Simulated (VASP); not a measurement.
Here is a VASP 6.6.1 calculation.

The input INCAR:

```
SYSTEM = SiGe
  PREC = Accurate
  ENCUT = 410
  EDIFF = 1E-6
  ISMEAR = 0
  SIGMA = 0.1
  LREAL = .False.
  LASPH = .True.
  NELM = 120
  ALGO = Normal
  ISIF = 2
  LWAVE = .False.
  LCHARG = .False.
  LDIPOL = .True.
  IDIPOL = 3
  DIPOL = 0.5 0.5 0.459
  GGA = PE
  IVDW = 12
  NBANDS = 16
  GGA_COMPAT = .False.
  NELMDL = -8
```

KPOINTS

```
Automatic mesh
0
Gamma
  9 9 1
  0 0 0
```

File POSCAR:

```
SiGe
1.0
    3.9009294053      0.0000000000      0.0000000000
   -1.9504647027      3.3783039634      0.0000000000
    0.0000000000      0.0000000000     18.4848146972
Si Ge
1 1
Direct
    0.6666666667      0.3333333333      0.4752449425
    0.3333333333      0.6666666667      0.4434345170
```

Potentials or basis: VASP PAW PBE potentials, release 64 (Si, Ge_d).

Command:

```console
$ cat potpaw_PBE.64/Si/POTCAR potpaw_PBE.64/Ge_d/POTCAR > POTCAR
$ mpirun -np 1 vasp_std > vasp.out
```

(1) What does it give for the largest force?

(2) Estimate the band gap on the k mesh.

(3) What does it give for the dispersion energy per atom?

## Answers

(1) 0.024 eV/Å.

(2) 0.01 eV.

(3) -0.174 eV.

Caveat: semilocal functionals underestimate gaps, and a narrow one can read as zero.

Timing: the PBE+D3(BJ) single point behind this (2 atoms in its input) took 71 s (wall time) on one MPI rank of Intel Xeon (Emerald Rapids). The host was shared with other jobs.
